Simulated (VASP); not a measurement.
Crystal: Rh.

```
CELL_PARAMETERS angstrom
0.00000 1.83872 1.83872
1.83872 0.00000 1.83872
1.83872 1.83872 0.00000
ATOMIC_POSITIONS crystal
Rh 0.00000 0.00000 0.00000
```

Base run:

```yaml
Program: VASP 6.6.1
Functional: LDA
Potentials_or_basis: VASP PAW LDA potentials, release 64 (Rh_pv)
Cutoff: 520 eV
k_mesh: 22 × 22 × 22
Occupations: gaussian, width 0.15 eV
Spin: collinear spin, ferromagnetic start
Starting_moments: "[0.875] μB"
Fixed_moment: 0.875 μB
```

Its results: pressure 31.5 GPa; site moments Rh +0.85 μB.

Question: The run is repeated on the same cell with these changes: fixed moment from 0.875 μB to 1 μB; moments at the start from [0.88] to [1.0]. What comes out?

Answer: Pressure 33.5 GPa; site moments Rh +0.97 μB.

Caveats: the cell stands under pressure; the total moment is fixed, so each spin has its own Fermi level and the state may be an excited one.

Cost: of two timed runs behind this (LDA single point), the shorter needed 1.7 min of wall time and the longer 2.1 min, on one MPI rank of virtual AMD Turin. Launch command: `mpirun -np 1 vasp_std > vasp.out`. The hosts were shared, so the times are rough.
